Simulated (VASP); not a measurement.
## SmF: single point with PBE

Crystal: SmF.

```
Sm F
1.0
     3.29323    0.00000    0.00000
     0.00000    3.29323    0.00000
     0.00000    0.00000    3.32617
Sm F
1 1
Direct
  0.50000 0.50000 0.50000
  0.00000 0.00000 0.00000
```

```yaml
Program: VASP 6.6.1
Task: single point
Functional: PBE
Potentials_or_basis: VASP PAW PBE potentials, release 64 (Sm, F)
Cutoff: 520 eV
k_mesh: 18 × 18 × 14
Occupations: gaussian, width 0.1 eV
Spin: no spin polarisation
Dipole_correction: no
k_mesh_for_the_DOS: 27 × 27 × 21
Occupations_for_the_DOS: tetrahedron
Further_INCAR_settings: ALGO = Normal; EDIFF = 1e-06; NBANDS = 18
```

```json
{
  "Valence electrons inside the program's atomic spheres": "Sm 13.65; F 6.03"
}
```

Levels at points of the mesh, in eV from the Fermi level:
```tsv
k point	band 9	band 10	band 11	band 12	band 13	band 14	band 15	band 16
(0.00, 0.00, 0.00)	-1.74	-1.17	-1.15	-0.06	-0.06	-0.06	0.12	0.24
```

Wall time 6.4 min on 1 thread of Intel(R) Xeon(R) 6975P-C (Granite Rapids) (shared host), peak memory 0.97 GiB.

Caveat: spin-orbit coupling is left out, which moves the levels of the heavy elements; an odd number of electrons without spin polarisation forces a metal; a magnetic or distorted state may lie lower; the run has no spin polarisation; semilocal functionals describe open f shells poorly, which spoils levels, moments and volumes. Spin polarisation is off, so any magnetic state and its effect on volume and gap are missing.
